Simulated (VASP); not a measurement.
## MgO: single point with PBEsol

MgO:

```xyz
2
Lattice="0.0000 2.0863 2.1200 2.0863 0.0000 2.1200 2.0863 2.0863 0.0000" Properties=species:S:1:pos:R:3 pbc="T T T"
Mg    0.0000    0.0000    0.0000
O     2.0863    2.0863    2.1200
```

This cell differs from its parent crystal: strained cell.

```yaml
Program: VASP 6.6.1
Task: single point
Functional: PBEsol
Potentials_or_basis: VASP PAW PBE potentials, release 64 (Mg, O)
Cutoff: 600 eV
k_mesh: 8 × 8 × 8
Occupations: gaussian, width 0.02 eV
Spin: no spin polarisation
```

| Quantity | Value |
| --- | --- |
| Pressure | 1.6 GPa |
| Band gap on the k mesh | 4.73 eV |

Stress tensor (GPa, compression positive):
```
 2.74  0.00  0.00
 0.00  2.74  0.00
 0.00  0.00 -0.70
```

Levels at points of the mesh, in eV from the valence-band top:
```csv
k point,band 2,band 3,band 4,band 5,band 6,band 7
"(0.00, 0.00, 0.00)",-0.03,-0.03,0.00,4.73,15.57,15.74
"(0.50, 0.00, 0.00)",-4.76,-0.72,-0.68,7.80,12.62,16.11
"(0.50, 0.50, 0.00)",-4.26,-1.36,-1.36,9.03,10.01,12.94
"(0.50, 0.00, 0.50)",-4.20,-1.48,-1.38,8.86,9.98,13.15
```

It took 12 s on 1 thread of Intel(R) Xeon(R) Processor (Emerald Rapids), with other jobs on the host, peak memory 0.15 GiB.

Caveat: the cell differs from its parent crystal (strained cell); the PAW data sets were made with another functional, which shifts forces and pressure a little.
